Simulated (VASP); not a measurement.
**CaZn: single point with LDA**

CaZn:

```xyz
2
Lattice="3.7956 0.0000 0.0000 -1.8978 3.2871 0.0000 0.0000 0.0000 4.6147" Properties=species:S:1:pos:R:3 pbc="T T T"
Ca    0.0000    0.0000    0.0000
Zn    1.8978    1.0957    2.3074
```

This cell differs from its parent crystal: ratio of the length along z to the lengths across it x 1.1, volume and fractional coordinates fixed.

* Program: VASP 6.6.1
* Task: single point
* Functional: LDA
* Potentials or basis: VASP PAW LDA potentials, release 64 (Ca_sv, Zn)
* Cutoff: 520 eV
* k mesh: 15 × 15 × 12
* Occupations: gaussian, width 0.15 eV
* Spin: no spin polarisation
* Dipole correction: no
* Further INCAR settings: ALGO = Fast; EDIFF = 1e-06; NBANDS = 18

- Pressure: -3.5 GPa
- Band gap on the k mesh: zero (bands 11 and 12 overlap by 1.50 eV)

Stress tensor (GPa, compression positive):
```
-2.54  0.00  0.00
 0.00 -2.54  0.00
 0.00  0.00 -5.38
```

Levels at points of the mesh, in eV from the Fermi level:
| k point | band 9 | band 10 | band 11 | band 12 | band 13 | band 14 |
| --- | --- | --- | --- | --- | --- | --- |
| (0.00, 0.00, 0.00) | -7.05 | -6.05 | 0.42 | 1.27 | 2.40 | 2.40 |
| (0.00, 0.00, 0.50) | -7.06 | -4.85 | -2.99 | 2.75 | 2.75 | 2.94 |

Wall time 78 s on 1 thread of Intel(R) Xeon(R) 6975P-C (Granite Rapids) (shared host), peak memory 0.31 GiB.

Caveat: the cell stands under tension.
